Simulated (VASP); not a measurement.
# Zr3WSe2 (an interface model) in VASP: single point with PBEsol+D4

Aim: the single point of Zr3WSe2 (an interface model) with PBEsol+D4.

Program: VASP 6.6.1. These are calculated values, not measurements. Logs are shortened: lines on timing, memory, paths and dates and some standing lists are left out, and cuts for length are marked.

## (1) The cell of the first run

The cell holds layers of an interface, 6 atoms: a = 3.178 Å, b = 3.178 Å, c = 25.351 Å, α = 90.00°, β = 90.00°, γ = 120.00°.

## (2) Single point, PBEsol+D4

The input, INCAR:

```
SYSTEM = Zr3WSe2
PREC     = Accurate       ! precision mode
ENCUT    = 400            ! plane-wave cutoff, eV
EDIFF    = 1E-6           ! SCF threshold, eV
ISMEAR   = 1              ! smearing method
SIGMA    = 0.1            ! smearing width, eV
LREAL    = .FALSE.        ! projectors in reciprocal space
LASPH    = .TRUE.         ! aspherical terms in the spheres
NELM     = 120            ! most SCF steps
ALGO     = Normal         ! electronic algorithm
ISIF     = 2              ! what is computed and relaxed
LWAVE    = .FALSE.        ! write WAVECAR
LCHARG   = .FALSE.        ! write CHGCAR
LDIPOL   = .TRUE.       
IDIPOL   = 3            
DIPOL    = 0.5 0.5 0.499
GGA      = PS             ! functional
IVDW     = 13             ! dispersion correction
NBANDS   = 40             ! bands
GGA_COMPAT= .FALSE.      
NELMDL   = -8
```

The input, KPOINTS:

```
Automatic mesh
0
G
  8 8 1
  0 0 0
```

The input, POSCAR:

```
Zr3WSe2
1.0
    1.5891555734      2.7524981942      0.0000000000
   -3.1783111468      0.0000000000      0.0000000000
    0.0000000000      0.0000000000     25.3512758847
Zr Se W
3 2 1
Direct
    0.3333333333      0.6666666667      0.2761202249
    0.6666666667      0.3333333333      0.3717890519
    0.3333333333      0.6666666667      0.4717131901
    0.6666666667      0.3333333333      0.5545689972
    0.6666666667      0.3333333333      0.6925236390
    0.3333333333      0.6666666667      0.6250781319
```

Potentials or basis: VASP PAW PBE potentials, release 64 (Zr_sv, Se, W_sv).

Launch:

```console
$ cat potpaw_PBE.64/Zr_sv/POTCAR potpaw_PBE.64/Se/POTCAR potpaw_PBE.64/W_sv/POTCAR > POTCAR
$ mpirun -np 1 vasp_std > vasp.out
```

OUTCAR:

```text
SYSTEM = Zr3WSe2
   PREC = Accurate
   ENCUT = 400
   EDIFF = 1E-6
   ISMEAR = 1
   LREAL = .FALSE.
   LASPH = .TRUE.
   NELM = 120
   ISIF = 2
   GGA = PS
   IVDW = 13
   NELMDL = -8

 ion  position               nearest neighbor table
   1  0.333  0.667  0.276-   2 3.04   2 3.04   2 3.04
   2  0.667  0.333  0.372-   1 3.04   1 3.04   1 3.04   3 3.13   3 3.13   3 3.13
   3  0.333  0.667  0.472-   4 2.79   4 2.79   4 2.79   2 3.13   2 3.13   2 3.13
   4  0.667  0.333  0.555-   6 2.56   6 2.56   6 2.56   3 2.79   3 2.79   3 2.79
   5  0.667  0.333  0.693-   6 2.51   6 2.51   6 2.51
   6  0.333  0.667  0.625-   5 2.51   5 2.51   5 2.51   4 2.56   4 2.56   4 2.56

  LATTYP: Found a hexagonal cell.
 ALAT       =     3.1783111467
 C/A-ratio  =     7.9763354543

  Lattice vectors:

 A1 = (   1.5891555734,   2.7524981942,   0.0000000000)
 A2 = (  -3.1783111468,   0.0000000000,   0.0000000000)
 A3 = (   0.0000000000,   0.0000000000,  25.3512758847)

Analysis of symmetry for initial positions (statically):
=====================================================================
 Subroutine PRICEL returns:
 Original cell was already a primitive cell.

 Routine SETGRP: Setting up the symmetry group for a
 hexagonal supercell.

 Subroutine GETGRP returns: Found  6 space group operations
 (whereof  6 operations were pure point group operations)
 out of a pool of 24 trial point group operations.

The static configuration has the point symmetry C_3v.

Analysis of symmetry for dynamics (positions and initial velocities):
=====================================================================
 Subroutine PRICEL returns:
 Original cell was already a primitive cell.

 Routine SETGRP: Setting up the symmetry group for a
 hexagonal supercell.

 Subroutine GETGRP returns: Found  6 space group operations
 (whereof  6 operations were pure point group operations)
 out of a pool of 24 trial point group operations.

The dynamic configuration has the point symmetry C_3v.

 Subroutine INISYM returns: Found  6 space group operations
 (whereof  6 operations are pure point group operations),
 and found     1 'primitive' translations

----------------------------------------------------------------------------------------

                                     Primitive cell

  volume of cell :     221.7805

  direct lattice vectors                    reciprocal lattice vectors
     1.589155573  2.752498194  0.000000000     0.000000000  0.363306324  0.000000000
[... 90 lines left out ...]
   NELECT =      62.0000    total number of electrons
   NUPDOWN=      -1.0000    fix difference up-down
   EMIN   =  10.00;   EMAX   =-10.00  energy-range for DOS
   EFERMI =   0.00;   METHOD = LEGACY
   ISMEAR =     1;   SIGMA  =   0.10  broadening in eV -4-tet -1-fermi 0-gaus
   EFERMI_NEDOS =   21; number of points for ismear=-14 and -15
   IALGO  =     38    algorithm
   IMIX   =      4    mixing-type and parameters
     AMIX     =   0.40;   BMIX     =  1.00
     AMIX_MAG =   1.60;   BMIX_MAG =  1.00
  volume/ion in A,a.u.               =      36.96       249.44
  Fermi-wavevector in a.u.,A,eV,Ry     =   1.070445  2.022847 15.590266  1.145852
  Thomas-Fermi vector in A             =   2.206155
   LORBIT       =      0    0 simple, 1 ext, 2 COOP (PROOUT), +10 PAW based schemes
   GGA     = PS    functional components
   LHFCALC =     F    Hartree Fock is set to
   AEXX    =    0.0000 exact exchange contribution
   IVDW    =    13    specifies the selected vdW correction
   LEPSILON=     F    determine dielectric tensor
   LRPA    =     F    only Hartree local field effects (RPA)
 non-spin polarized calculation
 Methfessel and Paxton  Order N= 1 SIGMA  =   0.10
  energy-cutoff  :      400.00
  volume of cell :      221.78
 maximum number of plane-waves:      4055
 NGX is ok and might be reduce to    24
   NGX = 11   NGY = 11   NGZ = 83

 dipolmoment           0.000000      0.000000      1.060267 electrons x Angstroem

 number of electron      61.9999996 magnetization

 dipolmoment           0.000000      0.000000     -0.024158 electrons x Angstroem

 Free energy of the ion-electron system (eV)
  ---------------------------------------------------
  ext. energy  EPLUGINS =         0.00000000
  ---------------------------------------------------
  free energy    TOTEN  =       -49.33631639 eV

  energy without entropy =      -49.33126552  energy(sigma->0) =      -49.33463277

 E-fermi :   2.9989     XC(G=0):  -6.7724

 val. band max:        2.9969454800   @ k =   0.3750   0.1250   0.0000
 cond. band min:       3.0360701522   @ k =   0.3750   0.2500   0.0000
 fundamental gap:      0.0391246722
 Fermi energy:         2.9989316846

 k-point     1 :       0.0000    0.0000    0.0000
  band No.  band energies     occupation
      1     -71.9625      2.00000
      2     -45.7538      2.00000
      3     -45.6988      2.00000
      4     -45.2709      2.00000
      5     -36.3334      2.00000
      6     -36.0279      2.00000
[... 419 lines left out ...]
     39       6.0649      0.00000
     40       6.2371      0.00000

------------------------ aborting loop because EDIFF is reached ----------------------------------------

 vacuum level on the upper side and lower side of the slab       (xc-potential included)        -0.440         0.000

  DFT-D4 for vdW energy calculation

  Edisp (eV):   -1.10237

  FORCE on cell =-STRESS in cart. coord.  units (eV):
  Direction    XX          YY          ZZ          XY          YZ          ZX
  --------------------------------------------------------------------------------------
  -------------------------------------------------------------------------------------
  Total       1.89921     1.89921    -0.23179     0.00000     0.00000     0.00000
  in kB      13.72016    13.72016    -1.67451     0.00000     0.00000     0.00000
  external pressure =        8.59 kB  Pullay stress =        0.00 kB

 VOLUME and BASIS-vectors are now :
 -----------------------------------------------------------------------------
  energy-cutoff  :      400.00
  volume of cell :      221.78
      direct lattice vectors                 reciprocal lattice vectors
     1.589155573  2.752498194  0.000000000     0.000000000  0.363306324  0.000000000
    -3.178311147  0.000000000  0.000000000    -0.314632506  0.181653162  0.000000000
     0.000000000  0.000000000 25.351275885     0.000000000  0.000000000  0.039445746

 POSITION                                       TOTAL-FORCE (eV/Angst)
 -----------------------------------------------------------------------------------
     -1.58916      0.91750      7.00000         0.000000     -0.000000      0.031418
      0.00000      1.83500      9.42533         0.000000     -0.000000      0.006170
     -1.58916      0.91750     11.95853         0.000000     -0.000000      0.004642
      0.00000      1.83500     14.05903         0.000000     -0.000000     -0.079055
      0.00000      1.83500     17.55636        -0.000000     -0.000000      0.067930
     -1.58916      0.91750     15.84653        -0.000000      0.000000     -0.031105
 -----------------------------------------------------------------------------------
    total drift:                                0.000001      0.000000      0.000196

  FREE ENERGIE OF THE ION-ELECTRON SYSTEM (eV)
  ---------------------------------------------------
  free  energy   TOTEN  =       -50.4386864274 eV

  energy  without entropy=      -50.4336355586  energy(sigma->0) =      -50.43700280

 vacuum level on the upper side and lower side of the slab         6.777         7.233
```

OSZICAR:

```text
N       E                     dE             d eps       ncg     rms          rms(c)
DAV:   1     0.528327916040E+03    0.52833E+03   -0.29742E+04   928   0.118E+03
DAV:   2    -0.572714187581E+01   -0.53406E+03   -0.52005E+03   960   0.373E+02
DAV:   3    -0.486361417648E+02   -0.42909E+02   -0.41653E+02  1272   0.799E+01
DAV:   4    -0.531732135527E+02   -0.45371E+01   -0.45166E+01  1344   0.225E+01
[... 25 lines left out ...]
DAV:  30    -0.493362895487E+02   -0.24815E-04   -0.93821E-06   856   0.888E-03    0.846E-03
DAV:  31    -0.493362995141E+02   -0.99654E-05   -0.31726E-06   720   0.570E-03    0.632E-03
DAV:  32    -0.493363142097E+02   -0.14696E-04   -0.81042E-06   848   0.816E-03    0.264E-03
DAV:  33    -0.493363161550E+02   -0.19453E-05   -0.10451E-06   680   0.312E-03    0.235E-03
DAV:  34    -0.493363163932E+02   -0.23817E-06   -0.43605E-07   608   0.229E-03
   1 F= -.50438686E+02 E0= -.50437003E+02  d E =-.505087E-02
```

stdout:

```text
POSCAR found type information on POSCAR ZrSeW
 POSCAR found :  3 types and       6 ions
 scaLAPACK will be used
 -----------------------------------------------------------------------------
|                                                                             |
|                                                                             |
|     You enforced a specific xc type in the INCAR file but a different       |
|     I HOPE YOU KNOW WHAT YOU ARE DOING!                                     |
|                                                                             |
 -----------------------------------------------------------------------------

 LDA part: xc-table for (Slater+PW92), standard interpolation
 POSCAR, INCAR and KPOINTS ok, starting setup
 FFT: planning ... GRIDC
 FFT: planning ... GRID_SOFT
 FFT: planning ... GRID
 WAVECAR not read
 entering main loop
```

Wall time 3.6 min (1 thread of Intel Xeon (Emerald Rapids), shared host); peak memory 0.33 GiB.

What came out:

| Property | Result |
| --- | --- |
| Free energy | -50.4387 eV |
| Largest force | 0.079 eV/Å |
| Band gap on the k mesh | zero (bands 31 and 32 overlap by 0.53 eV) |
| Dispersion energy per atom | -0.184 eV |

Forces in eV/Å, atoms in the order of the input:
```
Zr   0.000  0.000  0.031
Zr   0.000  0.000  0.006
Zr   0.000  0.000  0.005
Se   0.000  0.000 -0.079
Se   0.000  0.000  0.068
W    0.000  0.000 -0.031
```

Caveat: the PAW data sets were made with another functional, which shifts forces and pressure a little; spin-orbit coupling is left out, which moves the levels of the heavy elements.

The gap in the log of VASP goes by the Fermi energy; the results here count the filled bands.